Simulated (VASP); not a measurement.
# Si (Imma) in VASP: single point with LDA

Aim: the single point of Si with LDA.

Everything below comes from runs of VASP 6.6.1. Logs are shortened: lines on timing, memory, paths and dates and some standing lists are left out, and cuts for length are marked.

## 1. The cell of the first run

Symmetry: Imma, No. 74, orthorhombic system. The conventional cell has a = 3.440 Å, b = 4.331 Å, c = 4.865 Å, α = 90.00°, β = 90.00°, γ = 90.00°. Si (site symmetry mm2) has 4 Si at 2.11 to 2.48 Å within 2.8 Å.

## 2. Single point, LDA

INCAR

```
PREC     = Accurate       # precision mode
ENCUT    = 500            # plane-wave cutoff, eV
EDIFF    = 1E-6           # SCF threshold, eV
ISMEAR   = 0              # smearing method
SIGMA    = 0.1            # smearing width, eV
LREAL    = False          # projectors in reciprocal space
LASPH    = True           # aspherical terms in the spheres
NELM     = 120            # most SCF steps
ALGO     = Normal         # electronic algorithm
ISIF     = 2              # what is computed and relaxed
LWAVE    = False          # write WAVECAR
LCHARG   = False          # write CHGCAR
GGA      = CA             # functional
NBANDS   = 16             # bands
GGA_COMPAT= False
```

KPOINTS

```
regular mesh
0
Gamma
  6 4 4
```

POSCAR

```
Si
1.0
    3.4403964115      0.0000000000      0.0000000000
    0.0000000000      4.8654552651      0.0000000000
    0.0000000000      0.0000000000      4.3305869428
Si
4
Direct
    0.0000000000      0.0000000000      0.0000000000
    0.5000000000      0.5000000000      0.5000000000
    0.0000000000      0.2500000000      0.5000000000
    0.5000000000      0.7500000000      0.0000000000
```

Potentials or basis: VASP PAW LDA potentials, release 64 (Si).

Command:

```
> cat potpaw_LDA.64/Si/POTCAR > POTCAR
> mpirun -np 1 vasp_std > vasp.out
```

OUTCAR:

```text
PREC = Accurate
   ENCUT = 500
   EDIFF = 1E-6
   ISMEAR = 0
   LREAL = False
   LASPH = True
   NELM = 120
   ISIF = 2
   GGA = CA

 ion  position               nearest neighbor table
   1  0.000  0.000  0.000-   4 2.11   4 2.11   3 2.48   3 2.48
   2  0.500  0.500  0.500-   3 2.11   3 2.11   4 2.48   4 2.48
   3  0.000  0.250  0.500-   2 2.11   2 2.11   1 2.48   1 2.48
   4  0.500  0.750  0.000-   1 2.11   1 2.11   2 2.48   2 2.48

  LATTYP: Found a simple orthorhombic cell.
 ALAT       =     3.4403964115
 B/A-ratio  =     1.2587465004
 C/A-ratio  =     1.4142135624

  Lattice vectors:

 A1 = (  -3.4403964115,   0.0000000000,   0.0000000000)
 A2 = (   0.0000000000,   0.0000000000,   4.3305869428)
 A3 = (   0.0000000000,   4.8654552651,   0.0000000000)

Analysis of symmetry for initial positions (statically):
=====================================================================
 Subroutine PRICEL returns following result:

  LATTYP: Found a body centered orthorhombic cell.
 ALAT       =     3.4403964115
 B/A-ratio  =     1.2587465004
 C/A-ratio  =     1.4142135624

  Lattice vectors:

 A1 = (   1.7201982057,   2.4327276325,   2.1652934714)
 A2 = (  -1.7201982058,   2.4327276325,  -2.1652934714)
 A3 = (  -1.7201982058,  -2.4327276325,   2.1652934714)

   2 primitive cells build up your supercell.

 Routine SETGRP: Setting up the symmetry group for a
 simple orthorhombic supercell.

 Subroutine GETGRP returns: Found  8 space group operations
 (whereof  4 operations were pure point group operations)
 out of a pool of  8 trial point group operations.

The static configuration has the point symmetry C_2v.
 The point group associated with its full space group is D_2h.

Analysis of symmetry for dynamics (positions and initial velocities):
=====================================================================
 Subroutine PRICEL returns following result:

  LATTYP: Found a body centered orthorhombic cell.
 ALAT       =     3.4403964115
 B/A-ratio  =     1.2587465004
 C/A-ratio  =     1.4142135624

  Lattice vectors:

 A1 = (   1.7201982057,   2.4327276325,   2.1652934714)
 A2 = (  -1.7201982058,   2.4327276325,  -2.1652934714)
 A3 = (  -1.7201982058,  -2.4327276325,   2.1652934714)

   2 primitive cells build up your supercell.

 Routine SETGRP: Setting up the symmetry group for a
 simple orthorhombic supercell.

 Subroutine GETGRP returns: Found  8 space group operations
 (whereof  4 operations were pure point group operations)
 out of a pool of  8 trial point group operations.

The dynamic configuration has the point symmetry C_2v.
 The point group associated with its full space group is D_2h.

 Subroutine INISYM returns: Found  8 space group operations
 (whereof  4 operations are pure point group operations),
 and found     2 'primitive' translations

----------------------------------------------------------------------------------------

                                     Primitive cell

  volume of cell :      36.2451

  direct lattice vectors                    reciprocal lattice vectors
     1.720198206  2.432727633  2.165293471     0.000000000  0.205530612  0.230915581
    -1.720198206  2.432727633 -2.165293471    -0.290664179  0.205530612 -0.000000000
    -1.720198206 -2.432727633  2.165293471    -0.290664179 -0.000000000  0.230915581

  length of vectors
     3.683170023  3.683170023  3.683170023     0.309135631  0.355989463  0.371224556

  position of ions in fractional coordinates (direct lattice)
     0.000000000  0.000000000  0.000000000
     0.750000000  0.250000000  0.500000000

  ion indices of the primitive-cell ions
   primitive index   ion index
                 1           1
                 2           3

----------------------------------------------------------------------------------------

 KPOINTS: regular mesh

Automatic generation of k-mesh.
 Grid dimensions read from file:
 generate k-points for:    6    4    4

 Generating k-lattice:

  Cartesian coordinates                     Fractional coordinates (reciprocal lattice)
     0.048444030  0.000000000  0.000000000     0.166666667  0.000000000  0.000000000
     0.000000000  0.051382653  0.000000000     0.000000000  0.250000000  0.000000000
     0.000000000  0.000000000  0.057728895     0.000000000  0.000000000  0.250000000

  Length of vectors
     0.048444030  0.051382653  0.057728895

  Shift w.r.t. Gamma in fractional coordinates (k-lattice)
     0.000000000  0.000000000  0.000000000

 Subroutine IBZKPT returns following result:
 ===========================================

 Found     36 irreducible k-points:

 Following reciprocal coordinates:
            Coordinates               Weight
  0.000000  0.000000  0.000000      1.000000
  0.166667  0.000000  0.000000      2.000000
  0.333333  0.000000  0.000000      2.000000
  0.500000  0.000000  0.000000      1.000000
  0.000000  0.250000  0.000000      2.000000
  0.166667  0.250000  0.000000      4.000000
[... 16 lines left out ...]
  0.333333  0.500000  0.250000      4.000000
  0.500000  0.500000  0.250000      2.000000
 [... further k-points ...]
   k-points           NKPTS =     36   k-points in BZ     NKDIM =     36   number of bands    NBANDS=     16
   number of dos      NEDOS =    301   number of ions     NIONS =      4
   total plane-waves  NPLWV =  32256
   dimension x,y,z NGX =    28 NGY =   36 NGZ =   32
   dimension x,y,z NGXF=    56 NGYF=   72 NGZF=   64
   ions per type =               4
   NGX,Y,Z   is equivalent  to a cutoff of  13.53, 12.30, 12.28 a.u.
   NGXF,Y,Z  is equivalent  to a cutoff of  27.06, 24.60, 24.57 a.u.
 SYSTEM =  unknown system
   PREC   = accura    normal or accurate (medium, high low for compatibility)
   ISTART =      0    job   : 0-new  1-cont  2-samecut
   ICHARG =      2    charge: 1-file 2-atom 10-const
   ISPIN  =      1    spin polarized calculation?
   LNONCOLLINEAR =      F non collinear calculations
   LSORBIT =      F    spin-orbit coupling
   LASPH  =      T    aspherical Exc in radial PAW
   ENCUT  =  500.0 eV  36.75 Ry    6.06 a.u.   6.27  8.87  7.90*2*pi/ulx,y,z
   NELM   =    120;   NELMIN=  2; NELMDL= -5     # of ELM steps
   EDIFF  = 0.1E-05   stopping-criterion for ELM
   LREAL  =      F    real-space projection
   EDIFFG = 0.1E-04   stopping-criterion for IOM
   NSW    =      0    number of steps for IOM
   IBRION =     -1    ionic relax: 0-MD 1-quasi-New 2-CG
   NFREE  =      0    steps in history (QN), initial steepest desc. (CG)
   ISIF   =      2    stress and relaxation
   ISYM   =      2    0-nonsym 1-usesym 2-fastsym
   POTIM  = 0.5000    time-step for ionic-motion
   TEBEG  =    0.0;   TEEND  =   0.0 temperature during run
   PSTRESS=    0.0 pullay stress
   NELECT =      16.0000    total number of electrons
   NUPDOWN=      -1.0000    fix difference up-down
   EMIN   =  10.00;   EMAX   =-10.00  energy-range for DOS
   EFERMI =   0.00;   METHOD = LEGACY
   ISMEAR =     0;   SIGMA  =   0.10  broadening in eV -4-tet -1-fermi 0-gaus
   EFERMI_NEDOS =   21; number of points for ismear=-14 and -15
   IALGO  =     38    algorithm
   IMIX   =      4    mixing-type and parameters
     AMIX     =   0.40;   BMIX     =  1.00
     AMIX_MAG =   1.60;   BMIX_MAG =  1.00
  volume/ion in A,a.u.               =      18.12       122.30
  Fermi-wavevector in a.u.,A,eV,Ry     =   0.989362  1.869623 13.317890  0.978837
  Thomas-Fermi vector in A             =   2.120955
   LORBIT       =      0    0 simple, 1 ext, 2 COOP (PROOUT), +10 PAW based schemes
   GGA     = CA    functional components
   LHFCALC =     F    Hartree Fock is set to
   AEXX    =    0.0000 exact exchange contribution
   IVDW    =     0    specifies the selected vdW correction
   LEPSILON=     F    determine dielectric tensor
   LRPA    =     F    only Hartree local field effects (RPA)
 non-spin polarized calculation
 Gauss-broadening in eV      SIGMA  =   0.10
  energy-cutoff  :      500.00
  volume of cell :       72.49
 maximum number of plane-waves:      1868
 NGX is ok and might be reduce to    28

 number of electron      16.0000002 magnetization

 Free energy of the ion-electron system (eV)
  ---------------------------------------------------
  ext. energy  EPLUGINS =         0.00000000
  ---------------------------------------------------
  free energy    TOTEN  =       -21.99690146 eV

  energy without entropy =      -21.99128342  energy(sigma->0) =      -21.99409244

 E-fermi :   6.7517     XC(G=0):  -9.9984

 val. band max:        6.7446212570   @ k =   0.0000   0.2500   0.2500
 cond. band min:       6.7533040498   @ k =   0.0000   0.0000   0.0000
 fundamental gap:      0.0086827928
 Fermi energy:         6.7517107081

 k-point     1 :       0.0000    0.0000    0.0000
  band No.  band energies     occupation
      1      -5.9538      2.00000
      2      -2.1419      2.00000
      3       0.1180      2.00000
      4       2.0834      2.00000
      5       4.4542      2.00000
      6       5.6723      2.00000
[... 8 lines left out ...]
     15      14.0453      0.00000
     16      15.7646      0.00000

 k-point     2 :       0.1667    0.0000    0.0000
  band No.  band energies     occupation
      1      -5.6299      2.00000
      2      -1.8210      2.00000
      3       0.0726      2.00000
      4       2.3700      2.00000
      5       2.8415      2.00000
      6       5.1765      2.00000
[... 8 lines left out ...]
     15      13.9533      0.00000
     16      14.4702      0.00000

 k-point     3 :       0.3333    0.0000    0.0000
  band No.  band energies     occupation
      1      -4.6699      2.00000
      2      -1.1729      2.00000
      3      -0.8679      2.00000
      4       2.3445      2.00000
      5       2.7723      2.00000
      6       3.2064      2.00000
[... 8 lines left out ...]
     15      12.9379      0.00000
     16      12.9964      0.00000
[... 362 lines left out ...]
 k-point    23 :       0.3333    0.5000    0.2500
  band No.  band energies     occupation
      1      -3.1719      2.00000
      2      -3.1719      2.00000
      3       0.5797      2.00000
      4       0.5797      2.00000
      5       2.2734      2.00000
      6       2.2734      2.00000
[... 8 lines left out ...]
     15      13.8104      0.00000
     16      13.8104      0.00000

 k-point    24 :       0.5000    0.5000    0.2500
  band No.  band energies     occupation
      1      -2.1424      2.00000
      2      -2.1424      2.00000
      3      -0.8411      2.00000
      4      -0.8411      2.00000
      5       3.1286      2.00000
      6       3.1286      2.00000
[... 8 lines left out ...]
     15      14.5135      0.00000
     16      14.5424      0.00000

 [... further k-points ...]
[... 5 lines left out ...]
  --------------------------------------------------------------------------------------
  -------------------------------------------------------------------------------------
  Total       19.5766238      7.7063570     -7.3004805      0.0000000      0.0000000      0.0000000
  in kB      432.6828148    170.3260102   -161.3553225      0.0000000      0.0000000      0.0000000
  external PRESSURE =     147.2178342 kB  Pullay stress =       0.0000000 kB

 VOLUME and BASIS-vectors are now :
 -----------------------------------------------------------------------------
  energy-cutoff  :      500.00
  volume of cell :       72.49
      direct lattice vectors                 reciprocal lattice vectors
     3.440396412  0.000000000  0.000000000     0.290664179  0.000000000  0.000000000
     0.000000000  4.865455265  0.000000000     0.000000000  0.205530612  0.000000000
     0.000000000  0.000000000  4.330586943     0.000000000  0.000000000  0.230915581

 POSITION                                       TOTAL-FORCE (eV/Angst)
 -----------------------------------------------------------------------------------
      0.00000      0.00000      0.00000        -0.000000      3.550506      0.000000
      1.72020      2.43273      2.16529         0.000000      3.550506      0.000000
      0.00000      1.21636      2.16529        -0.000000     -3.550506      0.000000
      1.72020      3.64909      0.00000        -0.000000     -3.550506     -0.000000
 -----------------------------------------------------------------------------------
    total drift:                               -0.000000      0.000000     -0.000000

  FREE ENERGIE OF THE ION-ELECTRON SYSTEM (eV)
  ---------------------------------------------------
  free  energy   TOTEN  =       -21.9969014639 eV

  energy  without entropy=      -21.9912834156  energy(sigma->0) =      -21.99409244
```

Run time: 25 s. Hardware: 1 thread of Intel Xeon 8481C, shared host; peak memory 0.16 GiB.

What came out:

| Property | Result |
| --- | --- |
| Free energy | -21.9969 eV |
| Pressure | 14.7 GPa |
| Largest force | 3.551 eV/Å |
| Band gap on the k mesh | zero (bands 8 and 9 overlap by 0.45 eV) |

Forces on the atoms (eV/Å):
```
Si   0.000  3.551  0.000
Si   0.000  3.551  0.000
Si   0.000 -3.551  0.000
Si   0.000 -3.551  0.000
```

Stress tensor (GPa, compression positive):
```
 43.27   0.00   0.00
  0.00  17.03   0.00
  0.00   0.00 -16.14
```

Levels at points of the mesh, in eV from the Fermi level:
```csv
k point,band 6,band 7,band 8,band 9,band 10,band 11
"(0.00, 0.00, 0.00)",-1.08,-0.03,0.00,0.11,0.92,1.23
"(0.50, 0.00, 0.00)",-3.23,-2.26,-2.26,1.34,1.34,4.06
"(0.00, 0.50, 0.00)",-3.33,-1.36,-1.36,1.13,1.13,3.58
"(0.50, 0.50, 0.00)",-1.90,-1.62,-1.62,0.23,0.23,1.69
"(0.00, 0.00, 0.50)",-3.95,-1.23,-1.23,2.68,2.68,5.43
"(0.50, 0.00, 0.50)",-2.58,-2.58,-2.58,0.87,0.87,0.87
"(0.00, 0.50, 0.50)",-1.09,0.10,0.10,2.74,2.74,3.16
"(0.50, 0.50, 0.50)",-4.14,-4.14,-4.14,5.06,5.06,5.06
```

Caveat: the k points lie up to 0.36 Å⁻¹ apart; semilocal functionals underestimate gaps, and a narrow one can read as zero; forces of over 1 eV/Å act on the atoms, so gaps and moduli don't describe the material at rest.
